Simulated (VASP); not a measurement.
# O (Fd-3m) in VASP: further runs

O is run at these levels: r2SCAN; tasks: single point.

Program: VASP 6.6.1. These are calculated values, not measurements. Logs are shortened: lines on timing, memory, paths and dates and some standing lists are left out, and cuts for length are marked.

## 1. The cell of the first run

Symmetry: Fd-3m, No. 227, cubic system. The conventional cell has a = 4.330 Å, b = 4.330 Å, c = 4.330 Å, α = 90.00°, β = 90.00°, γ = 90.00°. O (site symmetry -43m) has 4 O at 1.87 Å within 2.5 Å.

## 2. Single point, r2SCAN

File POSCAR:

```
O
1.0
    0.0000000000      2.1650082070      2.1650082070
    2.1650082070      0.0000000000      2.1650082070
    2.1650082070      2.1650082070      0.0000000000
O
2
Direct
    0.0000000000      0.0000000000      0.0000000000
    0.2500000000      0.2500000000      0.2500000000
```

File INCAR.step1:

```
  PREC = Accurate
  ENCUT = 520
  ISMEAR = -1
  SIGMA = 0.1
  LREAL = False
  LASPH = True
  NELM = 100
  NBANDS = 13
  GGA = PE
  ALGO = Normal
  EDIFF = 1E-4
  LWAVE = True
  LCHARG = False
```

File INCAR.step2:

```
  PREC = Accurate
  ENCUT = 520
  EDIFF = 1E-7
  ISMEAR = -1
  SIGMA = 0.1
  LREAL = False
  LASPH = True
  NELM = 100
  ALGO = Normal
  ISIF = 2
  LWAVE = False
  LCHARG = False
  METAGGA = R2SCAN
  LMIXTAU = True
  NBANDS = 13
  ISTART = 1
```

File KPOINTS:

```
regular mesh
0
Gamma
  13 13 13
```

Potentials or basis: VASP PAW PBE potentials, release 64 (O).

The run is started by

```bash
$ cat potpaw_PBE.64/O/POTCAR > POTCAR
$ cp INCAR.step1 INCAR
$ mpirun -np 1 vasp_std > vasp.out
$ cp INCAR.step2 INCAR
$ mpirun -np 1 vasp_std > vasp.out
```

OUTCAR:

```text
PREC = Accurate
   ENCUT = 520
   EDIFF = 1E-7
   ISMEAR = -1
   LREAL = False
   LASPH = True
   NELM = 100
   ISIF = 2
   METAGGA = R2SCAN
   ISTART = 1

 ion  position               nearest neighbor table
   1  0.000  0.000  0.000-   2 1.87   2 1.87   2 1.87   2 1.87
   2  0.250  0.250  0.250-   1 1.87   1 1.87   1 1.87   1 1.87

  LATTYP: Found a face centered cubic cell.
 ALAT       =     4.3300164140

  Lattice vectors:

 A1 = (   0.0000000000,   2.1650082070,   2.1650082070)
 A2 = (   2.1650082070,   0.0000000000,   2.1650082070)
 A3 = (   2.1650082070,   2.1650082070,   0.0000000000)

Analysis of symmetry for initial positions (statically):
=====================================================================
 Subroutine PRICEL returns:
 Original cell was already a primitive cell.

 Routine SETGRP: Setting up the symmetry group for a
 face centered cubic supercell.

 Subroutine GETGRP returns: Found 48 space group operations
 (whereof 24 operations were pure point group operations)
 out of a pool of 48 trial point group operations.

The static configuration has the point symmetry T_d .
 The point group associated with its full space group is O_h .

Analysis of symmetry for dynamics (positions and initial velocities):
=====================================================================
 Subroutine PRICEL returns:
 Original cell was already a primitive cell.

 Routine SETGRP: Setting up the symmetry group for a
 face centered cubic supercell.

 Subroutine GETGRP returns: Found 48 space group operations
 (whereof 24 operations were pure point group operations)
 out of a pool of 48 trial point group operations.

The dynamic configuration has the point symmetry T_d .
 The point group associated with its full space group is O_h .

 Subroutine INISYM returns: Found 48 space group operations
 (whereof 24 operations are pure point group operations),
 and found     1 'primitive' translations

----------------------------------------------------------------------------------------

                                     Primitive cell

  volume of cell :      20.2959

  direct lattice vectors                    reciprocal lattice vectors
     0.000000000  2.165008207  2.165008207    -0.230946007  0.230946007  0.230946007
     2.165008207  0.000000000  2.165008207     0.230946007 -0.230946007  0.230946007
     2.165008207  2.165008207  0.000000000     0.230946007  0.230946007 -0.230946007

  length of vectors
     3.061783969  3.061783969  3.061783969     0.400010218  0.400010218  0.400010218

  position of ions in fractional coordinates (direct lattice)
     0.000000000  0.000000000  0.000000000
     0.250000000  0.250000000  0.250000000

  ion indices of the primitive-cell ions
   primitive index   ion index
                 1           1
                 2           2

----------------------------------------------------------------------------------------

 KPOINTS: regular mesh

Automatic generation of k-mesh.
 Grid dimensions read from file:
 generate k-points for:   13   13   13

 Generating k-lattice:

  Cartesian coordinates                     Fractional coordinates (reciprocal lattice)
    -0.017765077  0.017765077  0.017765077     0.076923077  0.000000000  0.000000000
     0.017765077 -0.017765077  0.017765077     0.000000000  0.076923077  0.000000000
     0.017765077  0.017765077 -0.017765077     0.000000000  0.000000000  0.076923077

  Length of vectors
     0.030770017  0.030770017  0.030770017

  Shift w.r.t. Gamma in fractional coordinates (k-lattice)
     0.000000000  0.000000000  0.000000000

 Subroutine IBZKPT returns following result:
 ===========================================

 Found     84 irreducible k-points:

 Following reciprocal coordinates:
            Coordinates               Weight
  0.000000  0.000000  0.000000      1.000000
  0.076923  0.000000  0.000000      8.000000
  0.153846  0.000000  0.000000      8.000000
  0.230769  0.000000  0.000000      8.000000
  0.307692  0.000000  0.000000      8.000000
  0.384615  0.000000  0.000000      8.000000
[... 16 lines left out ...]
  0.384615  0.153846  0.000000     24.000000
  0.461538  0.153846  0.000000     24.000000
 [... further k-points ...]
   k-points           NKPTS =     84   k-points in BZ     NKDIM =     84   number of bands    NBANDS=     13
   number of dos      NEDOS =    301   number of ions     NIONS =      2
   total plane-waves  NPLWV =  13824
   dimension x,y,z NGX =    24 NGY =   24 NGZ =   24
   dimension x,y,z NGXF=    48 NGYF=   48 NGZF=   48
   ions per type =               2
   NGX,Y,Z   is equivalent  to a cutoff of  13.03, 13.03, 13.03 a.u.
   NGXF,Y,Z  is equivalent  to a cutoff of  26.06, 26.06, 26.06 a.u.
 SYSTEM =  unknown system
   PREC   = accura    normal or accurate (medium, high low for compatibility)
   ISTART =      1    job   : 0-new  1-cont  2-samecut
   ICHARG =      0    charge: 1-file 2-atom 10-const
   ISPIN  =      1    spin polarized calculation?
   LNONCOLLINEAR =      F non collinear calculations
   LSORBIT =      F    spin-orbit coupling
   LASPH  =      T    aspherical Exc in radial PAW
   ENCUT  =  520.0 eV  38.22 Ry    6.18 a.u.   5.69  5.69  5.69*2*pi/ulx,y,z
   NELM   =    100;   NELMIN=  2; NELMDL=  0     # of ELM steps
   EDIFF  = 0.1E-06   stopping-criterion for ELM
   LREAL  =      F    real-space projection
   EDIFFG = 0.1E-05   stopping-criterion for IOM
   NSW    =      0    number of steps for IOM
   IBRION =     -1    ionic relax: 0-MD 1-quasi-New 2-CG
   NFREE  =      0    steps in history (QN), initial steepest desc. (CG)
   ISIF   =      2    stress and relaxation
   ISYM   =      2    0-nonsym 1-usesym 2-fastsym
   POTIM  = 0.5000    time-step for ionic-motion
   TEBEG  =    0.0;   TEEND  =   0.0 temperature during run
   PSTRESS=    0.0 pullay stress
   NELECT =      12.0000    total number of electrons
   NUPDOWN=      -1.0000    fix difference up-down
   EMIN   =  10.00;   EMAX   =-10.00  energy-range for DOS
   EFERMI =   0.00;   METHOD = LEGACY
   ISMEAR =    -1;   SIGMA  =   0.10  broadening in eV -4-tet -1-fermi 0-gaus
   EFERMI_NEDOS =   21; number of points for ismear=-14 and -15
   IALGO  =     38    algorithm
   IMIX   =      4    mixing-type and parameters
     AMIX     =   0.40;   BMIX     =  1.00
     AMIX_MAG =   1.60;   BMIX_MAG =  1.00
  volume/ion in A,a.u.               =      10.15        68.48
  Fermi-wavevector in a.u.,A,eV,Ry     =   1.374039  2.596557 25.687568  1.887983
  Thomas-Fermi vector in A             =   2.499502
   LORBIT       =      0    0 simple, 1 ext, 2 COOP (PROOUT), +10 PAW based schemes
   METAGGA = R2SCAN    functional components
   LHFCALC =     F    Hartree Fock is set to
   AEXX    =    0.0000 exact exchange contribution
   IVDW    =     0    specifies the selected vdW correction
   LEPSILON=     F    determine dielectric tensor
   LRPA    =     F    only Hartree local field effects (RPA)
 non-spin polarized calculation
  energy-cutoff  :      520.00
  volume of cell :       20.30
 maximum number of plane-waves:       559
   NGX = 11   NGY = 11   NGZ = 11

 number of electron      11.9999994 magnetization

 Free energy of the ion-electron system (eV)
  ---------------------------------------------------
  ext. energy  EPLUGINS =         0.00000000
  ---------------------------------------------------
  free energy    TOTEN  =        -7.50772630 eV

  energy without entropy =       -7.46373839  energy(sigma->0) =       -7.48573234

 E-fermi :   0.6500     XC(G=0): -10.9816

 val. band max:        0.6353897156   @ k =   0.3846   0.0769   0.0000
 cond. band min:       0.6527142588   @ k =  -0.4615   0.1538   0.0000
 fundamental gap:      0.0173245432
 Fermi energy:         0.6499857163

 k-point     1 :       0.0000    0.0000    0.0000
  band No.  band energies     occupation
      1     -22.5386      2.00000
      2     -13.8400      2.00000
      3      -3.5358      2.00000
      4      -3.5358      2.00000
      5      -3.5358      2.00000
      6      -0.0895      1.99877
      7      -0.0895      1.99877
      8      -0.0895      1.99877
      9      10.9326      0.00000
     10      25.3803      0.00000
     11      25.3803      0.00000
     12      25.3803      0.00000
     13      26.1281      0.00000

 k-point     2 :       0.0769    0.0000    0.0000
  band No.  band energies     occupation
      1     -22.4638      2.00000
      2     -13.9872      2.00000
      3      -3.6153      2.00000
      4      -3.6153      2.00000
      5      -3.5995      2.00000
      6      -0.0139      1.99739
      7       0.0028      1.99691
      8       0.0028      1.99691
      9      11.1405      0.00000
     10      24.2982      0.00000
     11      24.2982      0.00000
     12      24.3833      0.00000
     13      27.5076      0.00000

 k-point     3 :       0.1538    0.0000    0.0000
  band No.  band energies     occupation
      1     -22.2449      2.00000
      2     -14.4011      2.00000
      3      -3.8156      2.00000
      4      -3.8156      2.00000
      5      -3.7969      2.00000
      6       0.2369      1.96837
      7       0.2369      1.96837
      8       0.2376      1.96815
      9      11.6935      0.00000
     10      22.7557      0.00000
     11      23.2464      0.00000
     12      23.2464      0.00000
     13      29.3205      0.00000

 k-point     4 :       0.2308    0.0000    0.0000
  band No.  band energies     occupation
      1     -21.8996      2.00000
      2     -15.0080      2.00000
      3      -4.1012      2.00000
      4      -4.0612      2.00000
      5      -4.0612      2.00000
      6       0.5258      1.55162
      7       0.5259      1.55159
      8       0.6656      0.92226
      9      12.4325      0.00000
     10      21.1618      0.00000
     11      22.5197      0.00000
     12      22.5197      0.00000
     13      29.3070      0.00000

 k-point     5 :       0.3077    0.0000    0.0000
  band No.  band energies     occupation
      1     -21.4656      2.00000
      2     -15.7051      2.00000
      3      -4.4300      2.00000
      4      -4.2887      2.00000
      5      -4.2887      2.00000
      6       0.7939      0.38348
      7       0.7939      0.38346
      8       1.1810      0.00984
      9      13.2118      0.00000
     10      19.6754      0.00000
     11      22.0922      0.00000
     12      22.0922      0.00000
     13      29.4801      0.00000
[... 257 lines left out ...]
 k-point    22 :       0.3077    0.1538    0.0000
  band No.  band energies     occupation
      1     -21.5024      2.00000
      2     -15.6214      2.00000
      3      -4.9830      2.00000
      4      -4.6877      2.00000
      5      -2.9284      2.00000
      6      -0.3501      1.99991
      7       1.2353      0.00572
      8       1.3816      0.00133
      9      13.1100      0.00000
     10      18.0757      0.00000
     11      23.9282      0.00000
     12      24.0918      0.00000
     13      29.0780      0.00000

 k-point    23 :       0.3846    0.1538    0.0000
  band No.  band energies     occupation
      1     -21.0537      2.00000
      2     -16.2735      2.00000
      3      -5.4247      2.00000
      4      -4.8292      2.00000
      5      -3.0063      2.00000
      6       0.0188      1.99638
      7       1.4143      0.00096
      8       1.7345      0.00004
      9      13.7105      0.00000
     10      17.4238      0.00000
     11      23.0686      0.00000
     12      23.3672      0.00000
     13      29.5405      0.00000

 k-point    24 :       0.4615    0.1538    0.0000
  band No.  band energies     occupation
      1     -20.6282      2.00000
      2     -16.8447      2.00000
      3      -5.7701      2.00000
      4      -4.8760      2.00000
      5      -3.1114      2.00000
      6       0.3898      1.86200
      7       1.4826      0.00048
      8       1.9973      0.00000
      9      14.2061      0.00000
     10      16.8969      0.00000
     11      22.6320      0.00000
     12      22.7416      0.00000
     13      30.2708      0.00000

 [... further k-points ...]
[... 5 lines left out ...]
  --------------------------------------------------------------------------------------
  -------------------------------------------------------------------------------------
  Total        0.2458181      0.2458181      0.2458181      0.0000000      0.0000000      0.0000000
  in kB       19.4050960     19.4050960     19.4050960      0.0000000      0.0000000      0.0000000
  external PRESSURE =      19.4050960 kB  Pullay stress =       0.0000000 kB

 VOLUME and BASIS-vectors are now :
 -----------------------------------------------------------------------------
  energy-cutoff  :      520.00
  volume of cell :       20.30
      direct lattice vectors                 reciprocal lattice vectors
     0.000000000  2.165008207  2.165008207    -0.230946007  0.230946007  0.230946007
     2.165008207  0.000000000  2.165008207     0.230946007 -0.230946007  0.230946007
     2.165008207  2.165008207  0.000000000     0.230946007  0.230946007 -0.230946007

 POSITION                                       TOTAL-FORCE (eV/Angst)
 -----------------------------------------------------------------------------------
      0.00000      0.00000      0.00000         0.000000     -0.000000      0.000000
      1.08250      1.08250      1.08250        -0.000000      0.000000     -0.000000
 -----------------------------------------------------------------------------------
    total drift:                               -0.000000      0.000000      0.000000

  FREE ENERGIE OF THE ION-ELECTRON SYSTEM (eV)
  ---------------------------------------------------
  free  energy   TOTEN  =        -7.5077262967 eV

  energy  without entropy=       -7.4637383921  energy(sigma->0) =       -7.48573234
```

Run time: 26 s. Hardware: 1 thread of Intel Xeon 8481C, shared host; peak memory 0.14 GiB.

What came out:

```yaml
Free_energy: -7.5077 eV
Pressure: 1.9 GPa
Band_gap_on_the_k_mesh: zero (bands 6 and 7 overlap by 1.19 eV)
```

Caveat: the PAW data sets were made with another functional, which shifts forces and pressure a little.

(Part 1 of 2 ends here.)
